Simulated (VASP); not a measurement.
Here is a VASP 6.6.1 calculation.

The input POSCAR:

```
C
1.0
    4.9103180334      0.0000000000      0.0000000000
   -2.4551590167      4.2524601576      0.0000000000
    0.0000000000      0.0000000000     25.7825552604
C
8
Direct
    0.1666691562      0.6665024824      0.7280516347
    0.1664999928      0.1666641771      0.7280516347
    0.6666666667      0.6666666667      0.7276324179
    0.6668308509      0.1668333405      0.7280516347
    0.3331691491      0.5000024896      0.7280516347
    0.3333333333      1.0000000000      0.7276324179
    0.8333308438      0.4998333261      0.7280516347
    0.8335000072      1.0001641843      0.7280516347
```

INCAR.step1

```
SYSTEM = C
PREC = Accurate
ENCUT = 580
ISMEAR = 0
SIGMA = 0.04
LREAL = .FALSE.
LASPH = .TRUE.
NELM = 120
LDIPOL = .TRUE.
IDIPOL = 3
DIPOL = 0.5 0.5 0.728
NBANDS = 26
GGA = PE
ALGO = Normal
EDIFF = 1E-5
LWAVE = .TRUE.
LCHARG = .FALSE.
GGA_COMPAT = .FALSE.
NELMDL = -8
```

The input INCAR.step2:

```
SYSTEM = C
PREC = Accurate
ENCUT = 580
EDIFF = 1E-6
ISMEAR = 0
SIGMA = 0.04
LREAL = .FALSE.
LASPH = .TRUE.
NELM = 120
ALGO = Normal
ISIF = 2
LWAVE = .FALSE.
LCHARG = .FALSE.
LDIPOL = .TRUE.
IDIPOL = 3
DIPOL = 0.5 0.5 0.728
METAGGA = R2SCAN
LMIXTAU = .TRUE.
LUSE_VDW = .TRUE.
IVDW_NL = 2
BPARAM = 11.95
CPARAM = 0.0093
NBANDS = 26
ISTART = 1
GGA_COMPAT = .FALSE.
```

Contents of KPOINTS:

```
Automatic mesh
0
G
  9 9 1
  0 0 0
```

Potentials or basis: VASP PAW PBE potentials, release 64 (C).

Launch:

```bash
$ cat potpaw_PBE.64/C/POTCAR > POTCAR
$ cp INCAR.step1 INCAR
$ mpirun -np 1 vasp_std > vasp.out
$ cp INCAR.step2 INCAR
$ mpirun -np 1 vasp_std > vasp.out
```

(1) Predict the band gap on the k mesh.

(2) Estimate the largest force.

Answers

(1) zero (filled and empty bands touch).

(2) 0.148 eV/Å.

Caveat: the PAW data sets were made with another functional, which shifts forces and pressure a little.

The VASP run behind this (8 atoms in its input) needed 40 min of wall time on one MPI rank of virtual AMD Turin. The host was shared, so the time is rough.
